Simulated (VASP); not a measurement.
# Pt (P-1) in VASP: relaxation of cell and atoms with r2SCAN

Aim: the relaxation of cell and atoms of Pt with r2SCAN.

Everything below comes from runs of VASP 6.6.1. Logs are shortened: lines on timing, memory, paths and dates and some standing lists are left out, and cuts for length are marked.

### 1 The cell of the first run

The typed cell holds 1 atom: a = 2.792 Å, b = 2.590 Å, c = 2.801 Å, α = 105.50°, β = 118.28°, γ = 104.82°.

### 2 Relaxation of cell and atoms, r2SCAN

Contents of POSCAR:

```
Pt
1.0
   -1.6634138517      1.4301301405      1.7278460475
    1.5427504496     -1.3794844624      1.5565369673
    1.7217920648      1.4378626756     -1.6772003694
Pt
1
Direct
    0.0000000000      0.0000000000      0.0000000000
```

Contents of INCAR.step1:

```
  ALGO = Normal
  EDIFF = 1E-5
  EDIFFG = -0.005
  ENCUT = 550
  GGA = PE
  GGA_COMPAT = F
  IBRION = 2
  ISIF = 3
  ISMEAR = 0
  KPAR = 4
  LASPH = T
  LCHARG = F
  LREAL = F
  LWAVE = T
  NELM = 120
  NELMIN = 4
  NSW = 100
  PREC = Accurate
  SIGMA = 0.15
```

Contents of INCAR.step2:

```
  ALGO = Normal
  EDIFF = 1E-7
  EDIFFG = -0.01
  ENCUT = 550
  GGA_COMPAT = F
  IBRION = 2
  ISIF = 3
  ISMEAR = 0
  ISTART = 1
  KPAR = 4
  LASPH = T
  LCHARG = F
  LMIXTAU = T
  LREAL = F
  LWAVE = F
  METAGGA = R2SCAN
  NELM = 120
  NELMIN = 4
  NSW = 100
  PREC = Accurate
  SIGMA = 0.15
```

Contents of KPOINTS:

```
k-points
0
Gamma
  16 16 16
```

Potentials or basis: VASP PAW PBE potentials, release 64 (Pt).

Run with:

```console
$ cat potpaw_PBE.64/Pt/POTCAR > POTCAR
$ cp INCAR.step1 INCAR
$ mpirun -np 4 vasp_std > vasp.out
$ cp INCAR.step2 INCAR
$ mpirun -np 4 vasp_std > vasp.out
```

OUTCAR:

```text
EDIFF = 1E-7
   EDIFFG = -0.01
   ENCUT = 550
   IBRION = 2
   ISIF = 3
   ISMEAR = 0
   ISTART = 1
   LASPH = T
   LREAL = F
   METAGGA = R2SCAN
   NELM = 120
   NELMIN = 4
   NSW = 100
   PREC = Accurate

 ion  position               nearest neighbor table
   1  0.000  0.000  0.000-

  LATTYP: Found a triclinic cell.
 ALAT       =     4.4322394438
 B/A-ratio  =     0.6121864640
 C/A-ratio  =     1.0833034303
 COS(alpha) =     0.0031371742
 COS(beta)  =     0.5424598089
 COS(gamma) =     0.7986440580

  Lattice vectors:

 A1 = (   0.0622851890,  -2.9186384942,  -3.3350286929)
 A2 = (  -1.6011286627,  -1.4885083537,  -1.6071826454)
 A3 = (   3.3852059165,   0.0077325351,  -3.4050464169)

Analysis of symmetry for initial positions (statically):
=====================================================================
 Subroutine PRICEL returns:
 Original cell was already a primitive cell.

 Routine SETGRP: Setting up the symmetry group for a
 triclinic supercell.

 Subroutine GETGRP returns: Found  2 space group operations
 (whereof  2 operations were pure point group operations)
 out of a pool of  2 trial point group operations.

The static configuration has the point symmetry S_2 .

Analysis of symmetry for dynamics (positions and initial velocities):
=====================================================================
 Subroutine PRICEL returns:
 Original cell was already a primitive cell.

 Routine SETGRP: Setting up the symmetry group for a
 triclinic supercell.

 Subroutine GETGRP returns: Found  2 space group operations
 (whereof  2 operations were pure point group operations)
 out of a pool of  2 trial point group operations.

The dynamic configuration has the point symmetry S_2 .

 Subroutine INISYM returns: Found  2 space group operations
 (whereof  2 operations are pure point group operations),
 and found     1 'primitive' translations

----------------------------------------------------------------------------------------

                                     Primitive cell

  volume of cell :      15.3443

  direct lattice vectors                    reciprocal lattice vectors
    -1.663413852  1.430130140  1.727846047     0.004925961  0.343289288  0.299358589
     1.542750450 -1.379484462  1.556536967     0.318230183 -0.012063975  0.316348526
     1.721792065  1.437862676 -1.677200369     0.300410348  0.342459390  0.005755859

  length of vectors
     2.792430809  2.589568239  2.800895940     0.455507810  0.448879025  0.455585273

  position of ions in fractional coordinates (direct lattice)
     0.000000000  0.000000000  0.000000000

  ion indices of the primitive-cell ions
   primitive index   ion index
                 1           1

----------------------------------------------------------------------------------------

 KPOINTS: k-points

Automatic generation of k-mesh.
 Grid dimensions read from file:
 generate k-points for:   16   16   16

 Generating k-lattice:

  Cartesian coordinates                     Fractional coordinates (reciprocal lattice)
     0.000307873  0.021455581  0.018709912     0.062500000 -0.000000000  0.000000000
     0.019889386 -0.000753998  0.019771783    -0.000000000  0.062500000  0.000000000
     0.018775647  0.021403712  0.000359741     0.000000000 -0.000000000  0.062500000

  Length of vectors
     0.028469238  0.028054939  0.028474080

  Shift w.r.t. Gamma in fractional coordinates (k-lattice)
     0.000000000  0.000000000  0.000000000

 Subroutine IBZKPT returns following result:
 ===========================================

 Found   2052 irreducible k-points:

 Following reciprocal coordinates:
            Coordinates               Weight
  0.000000  0.000000  0.000000      1.000000
  0.062500 -0.000000  0.000000      2.000000
  0.125000 -0.000000  0.000000      2.000000
  0.187500  0.000000  0.000000      2.000000
  0.250000 -0.000000  0.000000      2.000000
  0.312500 -0.000000  0.000000      2.000000
[... 16 lines left out ...]
 -0.187500  0.062500  0.000000      2.000000
 -0.125000  0.062500 -0.000000      2.000000
 [... further k-points ...]
   k-points           NKPTS =   2052   k-points in BZ     NKDIM =   2052   number of bands    NBANDS=      9
   number of dos      NEDOS =    301   number of ions     NIONS =      1
   total plane-waves  NPLWV =  11520
   dimension x,y,z NGX =    24 NGY =   20 NGZ =   24
   dimension x,y,z NGXF=    48 NGYF=   40 NGZF=   48
   ions per type =               1
   NGX,Y,Z   is equivalent  to a cutoff of  14.29, 12.84, 14.25 a.u.
   NGXF,Y,Z  is equivalent  to a cutoff of  28.58, 25.68, 28.49 a.u.
 SYSTEM =  unknown system
   PREC   = accura    normal or accurate (medium, high low for compatibility)
   ISTART =      1    job   : 0-new  1-cont  2-samecut
   ICHARG =      0    charge: 1-file 2-atom 10-const
   ISPIN  =      1    spin polarized calculation?
   LNONCOLLINEAR =      F non collinear calculations
   LSORBIT =      F    spin-orbit coupling
   LASPH  =      T    aspherical Exc in radial PAW
   ENCUT  =  550.0 eV  40.42 Ry    6.36 a.u.   5.34  4.95  5.36*2*pi/ulx,y,z
   NELM   =    120;   NELMIN=  4; NELMDL=  0     # of ELM steps
   EDIFF  = 0.1E-06   stopping-criterion for ELM
   LREAL  =      F    real-space projection
   EDIFFG = -.1E-01   stopping-criterion for IOM
   NSW    =    100    number of steps for IOM
   IBRION =      2    ionic relax: 0-MD 1-quasi-New 2-CG
   NFREE  =      1    steps in history (QN), initial steepest desc. (CG)
   ISIF   =      3    stress and relaxation
   ISYM   =      2    0-nonsym 1-usesym 2-fastsym
   POTIM  = 0.5000    time-step for ionic-motion
   TEBEG  =    0.0;   TEEND  =   0.0 temperature during run
   PSTRESS=    0.0 pullay stress
   NELECT =      10.0000    total number of electrons
   NUPDOWN=      -1.0000    fix difference up-down
   EMIN   =  10.00;   EMAX   =-10.00  energy-range for DOS
   EFERMI =   0.00;   METHOD = LEGACY
   ISMEAR =     0;   SIGMA  =   0.15  broadening in eV -4-tet -1-fermi 0-gaus
   EFERMI_NEDOS =   21; number of points for ismear=-14 and -15
   IALGO  =     38    algorithm
   IMIX   =      4    mixing-type and parameters
     AMIX     =   0.40;   BMIX     =  1.00
     AMIX_MAG =   1.60;   BMIX_MAG =  1.00
  volume/ion in A,a.u.               =      15.34       103.55
  Fermi-wavevector in a.u.,A,eV,Ry     =   1.419360  2.682201 27.410049  2.014582
  Thomas-Fermi vector in A             =   2.540388
   LORBIT       =      0    0 simple, 1 ext, 2 COOP (PROOUT), +10 PAW based schemes
   METAGGA = R2SCAN    functional components
   LHFCALC =     F    Hartree Fock is set to
   AEXX    =    0.0000 exact exchange contribution
   IVDW    =     0    specifies the selected vdW correction
   LEPSILON=     F    determine dielectric tensor
   LRPA    =     F    only Hartree local field effects (RPA)
 conjugate gradient relaxation of ions
 non-spin polarized calculation
 Gauss-broadening in eV      SIGMA  =   0.15
  energy-cutoff  :      550.00
  volume of cell :       15.34
 maximum number of plane-waves:       464
 NGX is ok and might be reduce to    24

--------------------------------------- Ionic step        1  -------------------------------------------

 number of electron      10.0000001 magnetization

 Free energy of the ion-electron system (eV)
  ---------------------------------------------------
  ext. energy  EPLUGINS =         0.00000000
  ---------------------------------------------------
  free energy    TOTEN  =       -51.38810402 eV

  energy without entropy =      -51.37334212  energy(sigma->0) =      -51.38072307

------------------------ aborting loop because EDIFF is reached ----------------------------------------

  FORCE on cell =-STRESS in cart. coord.  units (eV):
  Direction    XX          YY          ZZ          XY          YZ          ZX
  --------------------------------------------------------------------------------------
  -------------------------------------------------------------------------------------
  Total        0.8900134     -0.2757599      0.9081421     -0.7102589     -0.6840368      1.3346060
  in kB       92.9308606    -28.7935100     94.8237805    -74.1617767    -71.4237870    139.3530561
  external PRESSURE =      52.9870437 kB  Pullay stress =       0.0000000 kB
[... 57 lines left out ...]
  energy  without entropy=      -51.4241424696  energy(sigma->0) =      -51.43191094

--------------------------------------- Ionic step        3  -------------------------------------------

 number of electron      10.0000000 magnetization

 E-fermi :   9.9184     XC(G=0): -14.2184

 val. band max:        9.9172954824   @ k =   0.5000   0.1875   0.0625
 cond. band min:       9.9186744513   @ k =   0.0625   0.2500   0.5000
 fundamental gap:      0.0013789689
 Fermi energy:         9.9184281450

 k-point     1 :       0.0000    0.0000    0.0000
  band No.  band energies     occupation
      1       0.1403      2.00000
      2       5.4094      2.00000
      3       6.8544      2.00000
      4       6.9340      2.00000
      5       7.4125      2.00000
      6       9.3515      2.00000
      7      26.7123      0.00000
      8      26.8498      0.00000
      9      30.6535      0.00000
[... 265 lines left out ...]
 k-point    24 :      -0.1250    0.0625   -0.0000
  band No.  band energies     occupation
      1       0.6972      2.00000
      2       5.5524      2.00000
      3       6.6556      2.00000
      4       6.9127      2.00000
      5       7.6912      2.00000
      6       9.0950      2.00000
      7      27.4194      0.00000
      8      27.7219      0.00000
      9      29.7019      0.00000

 [... further k-points ...]
[... 5 lines left out ...]
  --------------------------------------------------------------------------------------
  -------------------------------------------------------------------------------------
  Total       -0.3899860     -1.4035965     -0.3923903     -0.0207248      0.0155819      0.0595813
  in kB      -39.1938913   -141.0625243    -39.4355264     -2.0828588      1.5659944      5.9879667
  external PRESSURE =     -73.2306473 kB  Pullay stress =       0.0000000 kB
[... 16 lines left out ...]
  FREE ENERGIE OF THE ION-ELECTRON SYSTEM (eV)
  ---------------------------------------------------
  free  energy   TOTEN  =       -51.4702514246 eV

  energy  without entropy=      -51.4542646996  energy(sigma->0) =      -51.46225806

[... ionic steps 4 to 10 ...]

--------------------------------------- Ionic step       11  -------------------------------------------

 number of electron      10.0000001 magnetization

------------------------ aborting loop because EDIFF is reached ----------------------------------------

  FORCE on cell =-STRESS in cart. coord.  units (eV):
  Direction    XX          YY          ZZ          XY          YZ          ZX
  --------------------------------------------------------------------------------------
  -------------------------------------------------------------------------------------
  Total        0.0136198     -0.0008663     -0.0000055      0.0052625      0.0048999      0.0073878
  in kB        1.4056442     -0.0894095     -0.0005646      0.5431173      0.5056983      0.7624599
  external PRESSURE =       0.4385567 kB  Pullay stress =       0.0000000 kB
[... 55 lines left out ...]
  energy  without entropy=      -51.4905042270  energy(sigma->0) =      -51.49734447

--------------------------------------- Ionic step       13  -------------------------------------------

 number of electron      10.0000001 magnetization

 Free energy of the ion-electron system (eV)
  ---------------------------------------------------
  ext. energy  EPLUGINS =         0.00000000
  ---------------------------------------------------
  free energy    TOTEN  =       -51.50419283 eV

  energy without entropy =      -51.49051176  energy(sigma->0) =      -51.49735229

 E-fermi :  10.4337     XC(G=0): -14.3938

 val. band max:       10.4290354629   @ k =  -0.3125   0.4375   0.3750
 cond. band min:      10.4378954198   @ k =   0.4375   0.3125   0.5000
 fundamental gap:      0.0088599569
 Fermi energy:        10.4337450723

 k-point     1 :       0.0000    0.0000    0.0000
  band No.  band energies     occupation
      1       0.3189      2.00000
      2       5.4399      2.00000
      3       7.1461      2.00000
      4       7.5786      2.00000
      5       7.6101      2.00000
      6       9.9391      2.00000
      7      26.8114      0.00000
      8      26.8785      0.00000
      9      32.4133      0.00000
[... 265 lines left out ...]
 k-point    24 :      -0.1250    0.0625   -0.0000
  band No.  band energies     occupation
      1       0.9256      2.00000
      2       5.6209      2.00000
      3       7.2815      2.00000
      4       7.3145      2.00000
      5       7.6871      2.00000
      6       9.6793      2.00000
      7      27.6328      0.00000
      8      27.9122      0.00000
      9      30.9009      0.00000

 [... further k-points ...]
[... 5 lines left out ...]
  --------------------------------------------------------------------------------------
  -------------------------------------------------------------------------------------
  Total        0.0057477     -0.0031785     -0.0067999      0.0007451      0.0006984      0.0017498
  in kB        0.5930515     -0.3279532     -0.7016115      0.0768757      0.0720576      0.1805410
  external PRESSURE =      -0.1455044 kB  Pullay stress =       0.0000000 kB
[... 16 lines left out ...]
  FREE ENERGIE OF THE ION-ELECTRON SYSTEM (eV)
  ---------------------------------------------------
  free  energy   TOTEN  =       -51.5041928261 eV

  energy  without entropy=      -51.4905117613  energy(sigma->0) =      -51.49735229

 reached required accuracy - stopping structural energy minimisation
```

It took 17 min on 4 MPI ranks of Intel Xeon 6975P-C (Granite Rapids), shared host; peak memory 0.5 GiB.

Results:

| Item | Value |
| --- | --- |
| Free energy | -51.5042 eV |
| Relaxed volume | 15.53 Å³/atom |
| Relaxed cell | a = 2.750 Å, b = 2.750 Å, c = 2.750 Å, α = 104.33°, β = 120.85°, γ = 103.87° |
| Space group after relaxing (to 0.1 Å) | I4/mmm (No. 139) |
| Energy gained by relaxing | 116.1 meV/atom |
| Ionic steps | 13 |
| Pressure after relaxing | 0.0 GPa |
| Band gap on the k mesh | zero (bands 5 and 6 overlap by 2.24 eV) |

The path:
| step | energy change (eV) | largest force (eV/Å) | pressure (GPa) | volume (Å³) |
| --- | --- | --- | --- | --- |
| 1 | 0.0000 | 0.0000 | 5.30 | 15.34 |
| 2 | -0.0516 | 0.0000 | -11.94 | 16.39 |
| 3 | -0.0821 | 0.0000 | -7.32 | 15.94 |
| 4 | -0.0620 | 0.0000 | 16.47 | 14.77 |
| 5 | -0.1065 | 0.0000 | 1.37 | 15.41 |
| 6 | -0.1155 | 0.0000 | 0.76 | 15.49 |
| 7 | -0.1155 | 0.0000 | 0.77 | 15.49 |
| 8 | -0.1156 | 0.0000 | -1.61 | 15.62 |
| 9 | -0.1159 | 0.0000 | -0.47 | 15.56 |
| 10 | -0.1161 | 0.0000 | 0.17 | 15.52 |
| 11 | -0.1161 | 0.0000 | 0.04 | 15.52 |
| 12 | -0.1161 | 0.0000 | 0.03 | 15.52 |
| 13 | -0.1161 | 0.0000 | -0.01 | 15.53 |

Final structure:
```
CELL_PARAMETERS angstrom
-1.68480 1.35765 1.69753
1.68501 -1.36174 1.69355
1.68850 1.35707 -1.69433
ATOMIC_POSITIONS crystal
Pt 0.00000 0.00000 0.00000
```

Levels at points of the mesh, in eV from the Fermi level:
```csv
k point,band 1,band 2,band 3,band 4,band 5,band 6,band 7,band 8,band 9
"(0.00, 0.00, 0.00)",-10.11,-4.99,-3.29,-2.86,-2.82,-0.49,16.38,16.44,21.98
"(0.50, 0.00, 0.00)",-7.06,-5.94,-1.75,0.41,0.61,0.93,7.63,13.36,14.92
"(0.00, 0.50, 0.00)",-7.48,-3.65,-3.40,-1.70,-0.60,0.61,5.29,15.94,20.76
"(0.50, 0.50, 0.00)",-7.06,-5.98,-1.69,0.41,0.62,0.96,7.67,13.31,14.81
"(0.00, 0.00, 0.50)",-7.06,-5.98,-1.69,0.41,0.62,0.96,7.67,13.30,14.81
"(0.50, 0.00, 0.50)",-7.49,-3.66,-3.40,-1.69,-0.61,0.61,5.29,15.94,20.76
"(0.00, 0.50, 0.50)",-7.06,-5.94,-1.75,0.41,0.60,0.93,7.63,13.36,14.92
"(0.50, 0.50, 0.50)",-6.99,-6.63,0.21,0.22,0.83,5.68,5.83,12.18,13.29
```

Caveat: the PAW data sets were made with another functional, which shifts forces and pressure a little; spin-orbit coupling is left out, which moves the levels of the heavy elements.
